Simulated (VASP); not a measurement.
Write the native input for VASP 6.6.1 that does the following.

```yaml
Task: single point
Functional: PBE
Potentials_or_basis: VASP PAW PBE potentials, release 64 (In_d, O)
Cutoff: 600 eV
k_mesh: 3 × 3 × 3
Occupations: gaussian, width 0.2 eV
Spin: no spin polarisation
Dipole_correction: no
Further_INCAR_settings: ALGO = Normal; EDIFF = 1e-06; NBANDS = 51
```

The structure of In6O lies in POSCAR:

```
In6O
1.0
    7.0183077955      0.0000000000      0.0000000000
    0.0000000000      7.0183077955      0.0000000000
    0.0000000000      0.0000000000      7.0183077955
In O
6 1
Direct
    0.0000000000      0.0000000000      0.6952764626
    0.0000000000      0.0000000000      0.3047235374
    0.0000000000      0.6952764626      0.0000000000
    0.0000000000      0.3047235374      0.0000000000
    0.3047235374      0.0000000000      0.0000000000
    0.6952764626      0.0000000000      0.0000000000
    0.5000000000      0.5000000000      0.5000000000
```

The cell was built from a structure type or drawn by symmetry, and may not be a known phase.

These files were run (other wordings do the same):

INCAR

```
SYSTEM = In6O
PREC = Accurate
ENCUT = 600
EDIFF = 1E-6
ISMEAR = 0
SIGMA = 0.2
LREAL = .False.
LASPH = .True.
NELM = 120
ALGO = Normal
ISIF = 2
LWAVE = .False.
LCHARG = .False.
GGA = PE
NBANDS = 51
GGA_COMPAT = .False.
```

KPOINTS

```
Automatic mesh
0
Gamma
  3 3 3
  0 0 0
```

Potentials or basis: VASP PAW PBE potentials, release 64 (In_d, O).

The run is started by

```bash
$ cat potpaw_PBE.64/In_d/POTCAR potpaw_PBE.64/O/POTCAR > POTCAR
$ mpirun -np 1 vasp_std > vasp.out
```

It gave:

* Pressure: 0.6 GPa
* Largest force: 0.020 eV/Å
* Band gap on the k mesh: zero (bands 42 and 43 overlap by 0.83 eV)

Caveat: spin-orbit coupling is left out, which moves the levels of the heavy elements.

It took 3.2 min on 1 thread of Intel Xeon 8259CL, on a shared host, peak memory 0.45 GiB.
